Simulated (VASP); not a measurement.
# Na (Fm-3m) in VASP: further runs

Na is run at these levels: PBE; tasks: single point.

Program: VASP 6.6.1. These are calculated values, not measurements. Logs are shortened: lines on timing, memory, paths and dates and some standing lists are left out, and cuts for length are marked.

### 1 The cell of the first run

Symmetry: Fm-3m, No. 225, cubic system. Conventional cell: a = 4.553 Å, b = 4.553 Å, c = 4.553 Å, α = 90.00°, β = 90.00°, γ = 90.00°. Within 4.2 Å of Na (site symmetry m-3m) lie 12 Na at 3.22 Å.

This isn't the form of Na at room conditions, which is bcc.

### 2 Single point, PBE

File INCAR:

```
SYSTEM = Na
PREC = Accurate ; ENCUT = 500
EDIFF = 1E-6 ; ISMEAR = 0
SIGMA = 0.1 ; LREAL = .False.
LASPH = .True. ; NELM = 120
ALGO = Normal ; ISIF = 2
LWAVE = .False. ; LCHARG = .True.
GGA = PE ; LELF = .True.
LVHAR = .True. ; NBANDS = 10
GGA_COMPAT = .False.
```

File KPOINTS:

```
Automatic mesh
0
Gamma
  6 6 6
  0 0 0
```

File POSCAR:

```
Na
1.0
    0.0000000000      2.2762699761      2.2762699761
    2.2762699761      0.0000000000      2.2762699761
    2.2762699761      2.2762699761      0.0000000000
Na
1
Direct
    0.0000000000      0.0000000000      0.0000000000
```

Potentials or basis: VASP PAW PBE potentials, release 64 (Na_pv).

Run with:

```bash
$ cat potpaw_PBE.64/Na_pv/POTCAR > POTCAR
$ mpirun -np 1 vasp_std > vasp.out
```

OUTCAR:

```text
SYSTEM = Na
   PREC = Accurate
   ENCUT = 500
   EDIFF = 1E-6
   ISMEAR = 0
   LREAL = .False.
   LASPH = .True.
   NELM = 120
   ISIF = 2
   GGA = PE

 ion  position               nearest neighbor table
   1  0.000  0.000  0.000-

  LATTYP: Found a face centered cubic cell.
 ALAT       =     4.5525399522

  Lattice vectors:

 A1 = (   0.0000000000,   2.2762699761,   2.2762699761)
 A2 = (   2.2762699761,   0.0000000000,   2.2762699761)
 A3 = (   2.2762699761,   2.2762699761,   0.0000000000)

Analysis of symmetry for initial positions (statically):
=====================================================================
 Subroutine PRICEL returns:
 Original cell was already a primitive cell.

 Routine SETGRP: Setting up the symmetry group for a
 face centered cubic supercell.

 Subroutine GETGRP returns: Found 48 space group operations
 (whereof 48 operations were pure point group operations)
 out of a pool of 48 trial point group operations.

The static configuration has the point symmetry O_h .

Analysis of symmetry for dynamics (positions and initial velocities):
=====================================================================
 Subroutine PRICEL returns:
 Original cell was already a primitive cell.

 Routine SETGRP: Setting up the symmetry group for a
 face centered cubic supercell.

 Subroutine GETGRP returns: Found 48 space group operations
 (whereof 48 operations were pure point group operations)
 out of a pool of 48 trial point group operations.

The dynamic configuration has the point symmetry O_h .

 Subroutine INISYM returns: Found 48 space group operations
 (whereof 48 operations are pure point group operations),
 and found     1 'primitive' translations

----------------------------------------------------------------------------------------

                                     Primitive cell

  volume of cell :      23.5886

  direct lattice vectors                    reciprocal lattice vectors
     0.000000000  2.276269976  2.276269976    -0.219657600  0.219657600  0.219657600
     2.276269976  0.000000000  2.276269976     0.219657600 -0.219657600  0.219657600
     2.276269976  2.276269976  0.000000000     0.219657600  0.219657600 -0.219657600

  length of vectors
     3.219131872  3.219131872  3.219131872     0.380458124  0.380458124  0.380458124

  position of ions in fractional coordinates (direct lattice)
     0.000000000  0.000000000  0.000000000

  ion indices of the primitive-cell ions
   primitive index   ion index
                 1           1

----------------------------------------------------------------------------------------

 KPOINTS: Automatic mesh

Automatic generation of k-mesh.
 Grid dimensions read from file:
 generate k-points for:    6    6    6

 Generating k-lattice:

  Cartesian coordinates                     Fractional coordinates (reciprocal lattice)
    -0.036609600  0.036609600  0.036609600     0.166666667  0.000000000  0.000000000
     0.036609600 -0.036609600  0.036609600     0.000000000  0.166666667  0.000000000
     0.036609600  0.036609600 -0.036609600     0.000000000  0.000000000  0.166666667

  Length of vectors
     0.063409687  0.063409687  0.063409687

  Shift w.r.t. Gamma in fractional coordinates (k-lattice)
     0.000000000  0.000000000  0.000000000

 Subroutine IBZKPT returns following result:
 ===========================================

 Found     16 irreducible k-points:

 Following reciprocal coordinates:
            Coordinates               Weight
  0.000000  0.000000  0.000000      1.000000
  0.166667  0.000000  0.000000      8.000000
  0.333333  0.000000  0.000000      8.000000
  0.500000  0.000000  0.000000      4.000000
  0.166667  0.166667  0.000000      6.000000
  0.333333  0.166667  0.000000     24.000000
[... 8 lines left out ...]
 -0.333333  0.333333  0.166667     24.000000
 -0.333333  0.500000  0.166667     12.000000
   k-points           NKPTS =     16   k-points in BZ     NKDIM =     16   number of bands    NBANDS=     10
   number of dos      NEDOS =    301   number of ions     NIONS =      1
   total plane-waves  NPLWV =  13824
   dimension x,y,z NGX =    24 NGY =   24 NGZ =   24
   dimension x,y,z NGXF=    48 NGYF=   48 NGZF=   48
   ions per type =               1
   NGX,Y,Z   is equivalent  to a cutoff of  12.39, 12.39, 12.39 a.u.
   NGXF,Y,Z  is equivalent  to a cutoff of  24.79, 24.79, 24.79 a.u.
 SYSTEM =  Na
   PREC   = accura    normal or accurate (medium, high low for compatibility)
   ISTART =      0    job   : 0-new  1-cont  2-samecut
   ICHARG =      2    charge: 1-file 2-atom 10-const
   ISPIN  =      1    spin polarized calculation?
   LNONCOLLINEAR =      F non collinear calculations
   LSORBIT =      F    spin-orbit coupling
   LASPH  =      T    aspherical Exc in radial PAW
   ENCUT  =  500.0 eV  36.75 Ry    6.06 a.u.   5.87  5.87  5.87*2*pi/ulx,y,z
   NELM   =    120;   NELMIN=  2; NELMDL= -5     # of ELM steps
   EDIFF  = 0.1E-05   stopping-criterion for ELM
   LREAL  =      F    real-space projection
   EDIFFG = 0.1E-04   stopping-criterion for IOM
   NSW    =      0    number of steps for IOM
   IBRION =     -1    ionic relax: 0-MD 1-quasi-New 2-CG
   NFREE  =      0    steps in history (QN), initial steepest desc. (CG)
   ISIF   =      2    stress and relaxation
   ISYM   =      2    0-nonsym 1-usesym 2-fastsym
   POTIM  = 0.5000    time-step for ionic-motion
   TEBEG  =    0.0;   TEEND  =   0.0 temperature during run
   PSTRESS=    0.0 pullay stress
   NELECT =       7.0000    total number of electrons
   NUPDOWN=      -1.0000    fix difference up-down
   EMIN   =  10.00;   EMAX   =-10.00  energy-range for DOS
   EFERMI =   0.00;   METHOD = LEGACY
   ISMEAR =     0;   SIGMA  =   0.10  broadening in eV -4-tet -1-fermi 0-gaus
   EFERMI_NEDOS =   21; number of points for ismear=-14 and -15
   IALGO  =     38    algorithm
   IMIX   =      4    mixing-type and parameters
     AMIX     =   0.40;   BMIX     =  1.00
     AMIX_MAG =   1.60;   BMIX_MAG =  1.00
  volume/ion in A,a.u.               =      23.59       159.18
  Fermi-wavevector in a.u.,A,eV,Ry     =   1.091961  2.063507 16.223295  1.192379
  Thomas-Fermi vector in A             =   2.228217
   LORBIT       =      0    0 simple, 1 ext, 2 COOP (PROOUT), +10 PAW based schemes
   GGA     = PE    functional components
   LHFCALC =     F    Hartree Fock is set to
   AEXX    =    0.0000 exact exchange contribution
   IVDW    =     0    specifies the selected vdW correction
   LEPSILON=     F    determine dielectric tensor
   LRPA    =     F    only Hartree local field effects (RPA)
 non-spin polarized calculation
 Gauss-broadening in eV      SIGMA  =   0.10
  energy-cutoff  :      500.00
  volume of cell :       23.59
 maximum number of plane-waves:       612
   NGX = 11   NGY = 11   NGZ = 11

 number of electron       6.9999993 magnetization

 Free energy of the ion-electron system (eV)
  ---------------------------------------------------
  ext. energy  EPLUGINS =         0.00000000
  ---------------------------------------------------
  free energy    TOTEN  =        -1.05939130 eV

  energy without entropy =       -1.05487469  energy(sigma->0) =       -1.05713299

 E-fermi :   1.7330     XC(G=0):  -7.8169

 val. band max:        1.6754958798   @ k =   0.5000   0.3333   0.1667
 cond. band min:       2.4022686383   @ k =   0.5000   0.1667   0.0000
 fundamental gap:      0.7267727586
 Fermi energy:         1.7329765311

 k-point     1 :       0.0000    0.0000    0.0000
  band No.  band energies     occupation
      1     -22.7096      2.00000
      2     -22.7096      2.00000
      3     -22.7096      2.00000
      4      -2.3528      2.00000
      5      16.1277      0.00000
      6      16.1277      0.00000
      7      16.1277      0.00000
      8      17.6549      0.00000
      9      19.3396      0.00000
     10      19.3396      0.00000

 k-point     2 :       0.1667    0.0000    0.0000
  band No.  band energies     occupation
      1     -22.7506      2.00000
      2     -22.7146      2.00000
      3     -22.7146      2.00000
      4      -1.7160      2.00000
      5      11.6518      0.00000
      6      15.6370      0.00000
      7      15.6371      0.00000
      8      17.5172      0.00000
      9      19.5667      0.00000
     10      19.5667      0.00000

 k-point     3 :       0.3333    0.0000    0.0000
  band No.  band energies     occupation
      1     -22.8311      2.00000
      2     -22.7246      2.00000
      3     -22.7246      2.00000
      4       0.1227      2.00000
      5       6.9584      0.00000
      6      15.0358      0.00000
      7      15.0358      0.00000
      8      16.5634      0.00000
      9      18.2186      0.00000
     10      18.2186      0.00000

 k-point     4 :       0.5000    0.0000    0.0000
  band No.  band energies     occupation
      1     -22.8706      2.00000
      2     -22.7296      2.00000
      3     -22.7296      2.00000
      4       2.6499      0.00000
      5       3.4855      0.00000
      6      14.8158      0.00000
      7      14.8158      0.00000
      8      16.3538      0.00000
      9      17.6346      0.00000
     10      17.6346      0.00000
[... 118 lines left out ...]
 k-point    14 :       0.5000    0.3333    0.1667
  band No.  band energies     occupation
      1     -22.8284      2.00000
      2     -22.7720      2.00000
      3     -22.7431      2.00000
      4       1.6755      1.58372
      5       7.7483      0.00000
      6       8.7730      0.00000
      7      11.6812      0.00000
      8      16.5774      0.00000
      9      19.6478      0.00000
     10      19.8863      0.00000

 k-point    15 :      -0.3333    0.3333    0.1667
  band No.  band energies     occupation
      1     -22.8323      2.00000
      2     -22.7913      2.00000
      3     -22.7519      2.00000
      4       4.0179      0.00000
      5       4.9643      0.00000
      6       8.2677      0.00000
      7      10.6734      0.00000
      8      18.0530      0.00000
      9      18.3101      0.00000
     10      22.6001      0.00000

 k-point    16 :      -0.3333    0.5000    0.1667
  band No.  band energies     occupation
      1     -22.8353      2.00000
      2     -22.7883      2.00000
      3     -22.7665      2.00000
      4       5.0687      0.00000
      5       5.4064      0.00000
      6       7.0514      0.00000
      7       9.7016      0.00000
      8      15.9230      0.00000
      9      18.9341      0.00000
     10      22.4693      0.00000

------------------------ aborting loop because EDIFF is reached ----------------------------------------

  FORCE on cell =-STRESS in cart. coord.  units (eV):
  Direction    XX          YY          ZZ          XY          YZ          ZX
  --------------------------------------------------------------------------------------
  -------------------------------------------------------------------------------------
  Total        1.1836701      1.1836701      1.1836701     -0.0000000      0.0000000      0.0000000
  in kB       80.3970180     80.3970180     80.3970180     -0.0000000      0.0000000      0.0000000
  external PRESSURE =      80.3970180 kB  Pullay stress =       0.0000000 kB

 VOLUME and BASIS-vectors are now :
 -----------------------------------------------------------------------------
  energy-cutoff  :      500.00
  volume of cell :       23.59
      direct lattice vectors                 reciprocal lattice vectors
     0.000000000  2.276269976  2.276269976    -0.219657600  0.219657600  0.219657600
     2.276269976  0.000000000  2.276269976     0.219657600 -0.219657600  0.219657600
     2.276269976  2.276269976  0.000000000     0.219657600  0.219657600 -0.219657600

 POSITION                                       TOTAL-FORCE (eV/Angst)
 -----------------------------------------------------------------------------------
      0.00000      0.00000      0.00000        -0.000000      0.000000      0.000000
 -----------------------------------------------------------------------------------
    total drift:                               -0.000000      0.000000     -0.000000

  FREE ENERGIE OF THE ION-ELECTRON SYSTEM (eV)
  ---------------------------------------------------
  free  energy   TOTEN  =        -1.0593912976 eV

  energy  without entropy=       -1.0548746894  energy(sigma->0) =       -1.05713299
```

Run time: 3.7 s. Hardware: 1 thread of Intel Xeon 8259CL, shared host; peak memory 0.13 GiB.

Results:

```
Free energy            : -1.0594 eV
Pressure               : 8.0 GPa
Band gap on the k mesh : zero (an odd number of electrons rules out a gap without spin polarisation)
```

Caveat: the k points lie up to 0.40 Å⁻¹ apart, too coarse for converged energies and pressures of a metal.

### 3 Single point, PBE

This run uses another cell than the first one, of 35.79 Å³/atom.

File INCAR:

```
SYSTEM = Na
PREC = Accurate
ENCUT = 500
EDIFF = 1E-6
ISMEAR = 0
SIGMA = 0.1
LREAL = .False.
LASPH = .True.
NELM = 120
ALGO = Normal
ISIF = 2
LWAVE = .False.
LCHARG = .False.
GGA = PE
NBANDS = 10
GGA_COMPAT = .False.
```

File KPOINTS:

```
Automatic mesh
0
Gamma
  8 8 8
  0 0 0
```

File POSCAR:

```
Na
1.0
    0.0000000000      2.6156948750      2.6156948750
    2.6156948750      0.0000000000      2.6156948750
    2.6156948750      2.6156948750      0.0000000000
Na
1
Direct
    0.0000000000      0.0000000000      0.0000000000
```

Potentials or basis: VASP PAW PBE potentials, release 64 (Na_pv).

Run with:

```bash
$ cat potpaw_PBE.64/Na_pv/POTCAR > POTCAR
$ mpirun -np 1 vasp_std > vasp.out
```

It took 9.9 s on 1 thread of Intel Xeon 8259CL, shared host; peak memory 0.15 GiB.

Results (log left out):

* Free energy: -1.3098 eV
* Pressure: 0.2 GPa
* Band gap on the k mesh: zero (an odd number of electrons rules out a gap without spin polarisation)

Levels at points of the mesh, in eV from the Fermi level:
```
           k point  band 1  band 2  band 3  band 4  band 5  band 6  band 7  band 8  band 9
(0.00, 0.00, 0.00)  -24.72  -24.72  -24.72   -3.20   11.46   11.46   11.46   12.59   13.14
(0.50, 0.00, 0.00)  -24.76  -24.72  -24.72    0.71    1.15   10.47   10.47   11.58   11.64
(0.50, 0.50, 0.00)  -24.75  -24.73  -24.73    1.96    2.52    6.52    7.47    7.47    9.52
```
